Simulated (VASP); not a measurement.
Here is a VASP 6.6.1 calculation.

INCAR

```
PREC = Accurate ; ENCUT = 520
EDIFF = 1E-6 ; ISMEAR = 1
SIGMA = 0.1 ; LREAL = False
LASPH = True ; NELM = 60
ALGO = Normal ; ISIF = 2
LWAVE = False ; LCHARG = False
GGA = PS ; NBANDS = 18
```

The input KPOINTS:

```
regular mesh
0
Gamma
  13 13 7
```

File POSCAR:

```
Y
1.0
    3.5844640666      0.0000000000      0.0000000000
   -1.7922320333      3.1042369406      0.0000000000
    0.0000000000      0.0000000000      5.6317184756
Y
2
Direct
    0.3333333333      0.6666666667      0.2500000000
    0.6666666667      0.3333333333      0.7500000000
```

Potentials or basis: VASP PAW PBE potentials, release 64 (Y_sv).

The run is started by

```bash
$ cat potpaw_PBE.64/Y_sv/POTCAR > POTCAR
$ mpirun -np 1 vasp_std > vasp.out
```

Question: Predict the band gap on the k mesh.

Answer: Zero (bands 11 and 12 overlap by 1.50 eV).

Question: Estimate the pressure.

Answer: -0.1 GPa.

Stress tensor (GPa, compression positive):
```
 0.09  0.00  0.00
 0.00  0.09  0.00
 0.00  0.00 -0.55
```

Caveat: the PAW data sets were made with another functional, which shifts forces and pressure a little.

Cost: the PBEsol single point behind this (2 atoms in its input) took 98 s of wall time on one MPI rank of Intel Xeon 6975P-C (Granite Rapids). The host was shared with other jobs, which can slow a run.
